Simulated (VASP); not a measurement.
# WS2 in VASP: notebook

The runs below take WS2 through single point, with LDA.

Everything below comes from runs of VASP 6.6.1. Logs are shortened: lines on timing, memory, paths and dates and some standing lists are left out, and cuts for length are marked.

## 1. The cell of the first run

The cell holds a sheet with vacuum, 6 atoms: a = 3.128 Å, b = 3.128 Å, c = 24.300 Å, α = 90.00°, β = 90.00°, γ = 120.00°.

## 2. Single point, LDA

INCAR

```
PREC = Accurate ; ENCUT = 400
EDIFF = 1E-6 ; ISMEAR = 0
SIGMA = 0.01 ; LREAL = False
LASPH = True ; NELM = 120
ALGO = Normal ; ISIF = 2
LWAVE = False ; LCHARG = True
LELF = True ; LVHAR = True
NBANDS = 35 ; GGA_COMPAT = False
NELMDL = -8
```

KPOINTS

```
regular mesh
0
Gamma
  12 12 1
```

POSCAR

```
WS2
1.0
    3.1276771893      0.0000000000      0.0000000000
   -1.5638385946      2.7086479007      0.0000000000
    0.0000000000      0.0000000000     24.3000000000
S W
4 2
Direct
    0.0000000000      0.0000000000      0.3111659472
    0.0000000000      0.0000000000      0.4395991337
    0.3333333333      0.6666666667      0.5604202782
    0.3333333333      0.6666666667      0.6888350817
    0.3333333333      0.6666666667      0.3753384478
    0.6666666667      0.3333333333      0.6246411114
```

Potentials or basis: VASP PAW LDA potentials, release 64 (S, W_sv).

Command:

```bash
cat potpaw_LDA.64/S/POTCAR potpaw_LDA.64/W_sv/POTCAR > POTCAR
mpirun -np 1 vasp_std > vasp.out
```

OUTCAR:

```text
PREC = Accurate
   ENCUT = 400
   EDIFF = 1E-6
   ISMEAR = 0
   LREAL = False
   LASPH = True
   NELM = 120
   ISIF = 2
   NELMDL = -8

 ion  position               nearest neighbor table
   1  0.000  0.000  0.311-   5 2.39   5 2.39   5 2.39
   2  0.000  0.000  0.440-   5 2.39   5 2.39   5 2.39
   3  0.333  0.667  0.560-   6 2.39   6 2.39   6 2.39
   4  0.333  0.667  0.689-   6 2.39   6 2.39   6 2.39
   5  0.333  0.667  0.375-   1 2.39   1 2.39   1 2.39   2 2.39   2 2.39   2 2.39
   6  0.667  0.333  0.625-   4 2.39   4 2.39   4 2.39   3 2.39   3 2.39   3 2.39

  LATTYP: Found a hexagonal cell.
 ALAT       =     3.1276771893
 C/A-ratio  =     7.7693439985

  Lattice vectors:

 A1 = (   3.1276771893,   0.0000000000,   0.0000000000)
 A2 = (  -1.5638385946,   2.7086479007,   0.0000000000)
 A3 = (   0.0000000000,   0.0000000000,  24.3000000000)

Analysis of symmetry for initial positions (statically):
=====================================================================
 Subroutine PRICEL returns:
 Original cell was already a primitive cell.

 Routine SETGRP: Setting up the symmetry group for a
 hexagonal supercell.

 Subroutine GETGRP returns: Found  6 space group operations
 (whereof  6 operations were pure point group operations)
 out of a pool of 24 trial point group operations.

The static configuration has the point symmetry C_3v.

Analysis of symmetry for dynamics (positions and initial velocities):
=====================================================================
 Subroutine PRICEL returns:
 Original cell was already a primitive cell.

 Routine SETGRP: Setting up the symmetry group for a
 hexagonal supercell.

 Subroutine GETGRP returns: Found  6 space group operations
 (whereof  6 operations were pure point group operations)
 out of a pool of 24 trial point group operations.

The dynamic configuration has the point symmetry C_3v.

 Subroutine INISYM returns: Found  6 space group operations
 (whereof  6 operations are pure point group operations),
 and found     1 'primitive' translations

----------------------------------------------------------------------------------------

                                     Primitive cell

[... 90 lines left out ...]
   ENCUT  =  400.0 eV  29.40 Ry    5.42 a.u.   5.10  5.10 39.63*2*pi/ulx,y,z
   NELM   =    120;   NELMIN=  2; NELMDL= -8     # of ELM steps
   EDIFF  = 0.1E-05   stopping-criterion for ELM
   LREAL  =      F    real-space projection
   EDIFFG = 0.1E-04   stopping-criterion for IOM
   NSW    =      0    number of steps for IOM
   IBRION =     -1    ionic relax: 0-MD 1-quasi-New 2-CG
   NFREE  =      0    steps in history (QN), initial steepest desc. (CG)
   ISIF   =      2    stress and relaxation
   ISYM   =      2    0-nonsym 1-usesym 2-fastsym
   POTIM  = 0.5000    time-step for ionic-motion
   TEBEG  =    0.0;   TEEND  =   0.0 temperature during run
   PSTRESS=    0.0 pullay stress
   NELECT =      52.0000    total number of electrons
   NUPDOWN=      -1.0000    fix difference up-down
   EMIN   =  10.00;   EMAX   =-10.00  energy-range for DOS
   EFERMI =   0.00;   METHOD = LEGACY
   ISMEAR =     0;   SIGMA  =   0.01  broadening in eV -4-tet -1-fermi 0-gaus
   EFERMI_NEDOS =   21; number of points for ismear=-14 and -15
   IALGO  =     38    algorithm
   IMIX   =      4    mixing-type and parameters
     AMIX     =   0.40;   BMIX     =  1.00
     AMIX_MAG =   1.60;   BMIX_MAG =  1.00
  volume/ion in A,a.u.               =      34.31       231.54
  Fermi-wavevector in a.u.,A,eV,Ry     =   1.034862  1.955605 14.571009  1.070939
  Thomas-Fermi vector in A             =   2.169177
   LORBIT       =      0    0 simple, 1 ext, 2 COOP (PROOUT), +10 PAW based schemes
   GGA     = CA    functional components
   LHFCALC =     F    Hartree Fock is set to
   AEXX    =    0.0000 exact exchange contribution
   IVDW    =     0    specifies the selected vdW correction
   LEPSILON=     F    determine dielectric tensor
   LRPA    =     F    only Hartree local field effects (RPA)
 non-spin polarized calculation
 Gauss-broadening in eV      SIGMA  =   0.01
  energy-cutoff  :      400.00
  volume of cell :      205.86
 maximum number of plane-waves:      3771
   NGX = 11   NGY = 11   NGZ = 79

 number of electron      51.9999989 magnetization

 Free energy of the ion-electron system (eV)
  ---------------------------------------------------
  ext. energy  EPLUGINS =         0.00000000
  ---------------------------------------------------
  free energy    TOTEN  =       -52.40804751 eV

  energy without entropy =      -52.40804751  energy(sigma->0) =      -52.40804751

 E-fermi :   1.2808     XC(G=0):  -6.1363

 val. band max:        1.0416283190   @ k =   0.0000   0.0000   0.0000
 cond. band min:       2.4006986226   @ k =   0.1667   0.1667   0.0000
 fundamental gap:      1.3590703036
 Fermi energy:         1.2807733920

 k-point     1 :       0.0000    0.0000    0.0000
  band No.  band energies     occupation
      1     -72.9107      2.00000
      2     -72.8377      2.00000
      3     -37.4739      2.00000
      4     -37.4009      2.00000
      5     -37.2516      2.00000
      6     -37.2516      2.00000
[... 711 lines left out ...]
     34       6.4012      0.00000
     35       6.9648      0.00000

------------------------ aborting loop because EDIFF is reached ----------------------------------------

  FORCE on cell =-STRESS in cart. coord.  units (eV):
  Direction    XX          YY          ZZ          XY          YZ          ZX
  --------------------------------------------------------------------------------------
  -------------------------------------------------------------------------------------
  Total        0.2672256      0.2672256      0.2608290      0.0000000     -0.0000000     -0.0000000
  in kB        2.0797343      2.0797343      2.0299516      0.0000000     -0.0000000     -0.0000000
  external PRESSURE =       2.0631401 kB  Pullay stress =       0.0000000 kB

 VOLUME and BASIS-vectors are now :
 -----------------------------------------------------------------------------
  energy-cutoff  :      400.00
  volume of cell :      205.86
      direct lattice vectors                 reciprocal lattice vectors
     3.127677189  0.000000000  0.000000000     0.319726090  0.184593944  0.000000000
    -1.563838595  2.708647901  0.000000000     0.000000000  0.369187889  0.000000000
     0.000000000  0.000000000 24.300000000     0.000000000  0.000000000  0.041152263

 POSITION                                       TOTAL-FORCE (eV/Angst)
 -----------------------------------------------------------------------------------
      0.00000      0.00000      7.56133         0.000000     -0.000000     -0.048666
      0.00000      0.00000     10.68226        -0.000000     -0.000000      0.047869
     -0.00000      1.80577     13.61821         0.000000     -0.000000     -0.048448
     -0.00000      1.80577     16.73869        -0.000000     -0.000000      0.048760
     -0.00000      1.80577      9.12072        -0.000000      0.000000     -0.001273
      1.56384      0.90288     15.17878        -0.000000      0.000000      0.001758
 -----------------------------------------------------------------------------------
    total drift:                                0.000000     -0.000000     -0.000211

  FREE ENERGIE OF THE ION-ELECTRON SYSTEM (eV)
  ---------------------------------------------------
  free  energy   TOTEN  =       -52.4080475053 eV

  energy  without entropy=      -52.4080475053  energy(sigma->0) =      -52.40804751
```

It took 3.3 min on 1 thread of Intel Xeon 8481C, shared host; peak memory 0.24 GiB.

What came out:

- Free energy: -52.4080 eV
- Largest force: 0.049 eV/Å
- Band gap on the k mesh: 1.36 eV (least direct gap 1.91 eV)

Forces in eV/Å, atoms in the order of the input:
```
S    0.000  0.000 -0.049
S    0.000  0.000  0.048
S    0.000  0.000 -0.048
S    0.000  0.000  0.049
W    0.000  0.000 -0.001
W    0.000  0.000  0.002
```

Caveat: spin-orbit coupling is left out, which moves the levels of the heavy elements.

## 3. Single point, LDA

This run uses another cell than the first one.

INCAR

```
SYSTEM = WS2
ALGO     = Normal         ! electronic algorithm
EDIFF    = 1E-6           ! SCF threshold, eV
ENCUT    = 400            ! plane-wave cutoff, eV
GGA_COMPAT= .False.      
ISIF     = 2              ! what is computed and relaxed
ISMEAR   = 0              ! smearing method
LASPH    = .True.         ! aspherical terms in the spheres
LCHARG   = .True.         ! write CHGCAR
LELF     = .True.         ! ELF
LREAL    = .False.        ! projectors in reciprocal space
LVHAR    = .True.       
LWAVE    = .False.        ! write WAVECAR
NBANDS   = 35             ! bands
NELM     = 120            ! most SCF steps
NELMDL   = -8           
PREC     = Accurate       ! precision mode
SIGMA    = 0.01           ! smearing width, eV
```

KPOINTS

```
k-points
0
Gamma
  12 12 1
  0 0 0
```

POSCAR

```
WS2
1.0
    3.1550000000      0.0000000000      0.0000000000
   -1.5775000000      2.7323101489      0.0000000000
    0.0000000000      0.0000000000     24.3000000000
S W
4 2
Direct
    0.0000000000      0.0000000000      0.3086419753
    0.0000000000      0.0000000000      0.4378600823
    0.3333333333      0.6666666667      0.5621399177
    0.3333333333      0.6666666667      0.6913580247
    0.3333333333      0.6666666667      0.3732510288
    0.6666666667      0.3333333333      0.6267489712
```

Potentials or basis: VASP PAW LDA potentials, release 64 (S, W_sv).

Command:

```bash
cat potpaw_LDA.64/S/POTCAR potpaw_LDA.64/W_sv/POTCAR > POTCAR
mpirun -np 1 vasp_std > vasp.out
```

It took 3.1 min on 1 thread of Intel Xeon 8481C, shared host; peak memory 0.27 GiB.

Results (log left out):

```yaml
Free_energy: -52.3826 eV
Largest_force: 0.367 eV/Å
Band_gap_on_the_k_mesh: 1.40 eV (least direct gap 1.85 eV)
```

Forces on the atoms (eV/Å):
```
S    0.000  0.000  0.367
S    0.000  0.000 -0.304
S    0.000  0.000  0.317
S    0.000  0.000 -0.360
W    0.000  0.000 -0.028
W    0.000  0.000  0.010
```

Levels at points of the mesh, in eV from the valence-band top:
```
           k point  band 22  band 23  band 24  band 25  band 26  band 27  band 28  band 29  band 30  band 31
(0.00, 0.00, 0.00)    -2.01    -1.94    -1.94    -0.74     0.00     2.50     2.50     2.56     2.56     2.68
(0.50, 0.00, 0.00)    -2.41    -1.64    -1.52    -1.39    -1.28     2.49     2.56     2.86     3.01     3.49
```

Caveat: spin-orbit coupling is left out, which moves the levels of the heavy elements.
